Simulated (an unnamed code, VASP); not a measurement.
Ti2O in VASP and in the unnamed code

```xyz
3
Lattice="2.8501 0.0000 0.0000 -1.4250 2.4682 0.0000 0.0000 0.0000 4.8887" Properties=species:S:1:pos:R:3 pbc="T T T"
Ti    1.4250    0.8227    1.3237
Ti    0.0000    1.6455    3.5651
O     0.0000    0.0000    0.0000
```

Change from the starting cell: strain -0.040 along x and y, +0.000 along z, atoms carried along.

Alike in both runs: task single point; functional r2SCAN; k mesh 18 × 18 × 10; occupations gaussian, width 0.15 eV; no spin polarisation; Hubbard terms Ti d U = 4.0 eV.

|  | VASP | unnamed code |
| --- | --- | --- |
| version | VASP 6.6.1 | unnamed code |
| potentials or method | VASP PAW PBE potentials, release 64 (Ti_sv, O) | scalar-relativistic, plane waves, PAW |
| plane-wave cutoff (eV) | 660 | 500 |
| valence electrons in the cell | 30 | 30 |

|  | VASP | unnamed code | unnamed code less VASP |
| --- | --- | --- | --- |
| gap on the k mesh at the Fermi level (eV) | none | none | - |
| pressure (GPa) | 24.7 | 17.9 | -6.76 |
| traceless stress, the component that is largest in VASP (GPa) | -8.31 | -7.54 | +0.773 |
| rms of the force components (eV/Å) | 0.228 | 0.171 | -0.0577 |

VASP's potentials were made for PBE, not for r2SCAN. The programs project onto different local orbitals, so the same U acts differently, and such runs can settle in different states. Atom by atom the forces differ by 0.058 eV/Å (rms over components). A gap of «none» marks a metal or a gap that the smearing closes. The unnamed code's warnings: filled band counts differ across k points.

Cost of the runs:

|  | VASP | unnamed code |
| --- | --- | --- |
| wall time | not given | 13 s |
| run on | 1 core | 2 threads |
| processor | virtual AMD Turin | Intel Xeon 6975P-C (Granite Rapids) |
| launch command | `mpirun -np 1 vasp_std > vasp.out` | `dft run input.yaml --threads 2 --pin off --max-ram 5120MiB --backend cpu --events-out ev --progress --plain --runs-dir out` |

Each time is that of a single run on a host shared with other jobs, which can slow it. A time includes anything else that the run computed. The unnamed code was a development build.
